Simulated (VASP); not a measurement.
Here is a VASP 6.6.1 calculation.

INCAR

```
SYSTEM = LiH12ClO6
PREC = Accurate ; ENCUT = 650
EDIFF = 1E-6 ; ISMEAR = -1
SIGMA = 0.02 ; LREAL = .FALSE.
LASPH = .TRUE. ; NELM = 120
ALGO = Normal ; ISIF = 2
LWAVE = .FALSE. ; LCHARG = .FALSE.
GGA = PE ; NBANDS = 45
GGA_COMPAT = .FALSE.
```

File KPOINTS:

```
Automatic mesh
0
G
  1 1 1
  0 0 0
```

Contents of POSCAR:

```
LiH12ClO6
1.0
    6.0731780000      0.0000000000      0.0000000000
    0.0000000000      6.0731780000      0.0000000000
    0.0000000000      0.0000000000      6.0731780000
O H Li Cl
6 12 1 1
Direct
    0.6995678375      0.3733465411      0.1940005710
    0.4958524186      0.4211962831      0.8385395587
    1.0490059735      0.6387594765      0.8968286456
    0.6825750867      0.9513964517      0.0284529780
   -0.0366200365      0.9232727906      0.5051062228
    0.8529471720      0.3369405606      0.5911402564
    0.6519815490      0.4780528415      0.0972472732
    0.6411140922      0.2375527277      0.1409146908
    0.4402966618      0.4187922699      0.6781293089
    0.3602232637      0.4070191916      0.9424884303
    1.0899729927      0.7905251583      0.8400214846
    0.9856948043      0.6048727701      1.0504385019
    0.5516880948      0.8972732233     -0.0496115872
    0.6913349156      0.8625302930      0.1516504209
   -0.1220942314      1.0649778419      0.4970379594
    0.0820657652      0.9814630824      0.4083199933
    0.7433669818      0.3828802647      0.4503408265
    0.7525055251      0.2973731381      0.7170216318
    0.0536951165      0.5952731832      0.5875507024
    0.3169016288      0.7084923248      0.4282765959
```

Potentials or basis: VASP PAW PBE potentials, release 64 (O, H, Li_sv, Cl).

Run with:

```console
$ cat potpaw_PBE.64/O/POTCAR potpaw_PBE.64/H/POTCAR potpaw_PBE.64/Li_sv/POTCAR potpaw_PBE.64/Cl/POTCAR > POTCAR
$ mpirun -np 1 vasp_gam > vasp.out
```

(1) Predict the largest force.

(2) Estimate the pressure.

Results:

(1) 3.984 eV/Å.

(2) 1.4 GPa.

Caveat: the k points lie up to 1.03 Å⁻¹ apart, too coarse for converged energies, forces and pressures; the atoms stand as in a frame of molecular dynamics.

Timing: the PBE single point behind this (20 atoms in its input) took 40 s of wall time on one MPI rank of Intel Xeon 8481C. The host was shared with other jobs, which can slow a run.
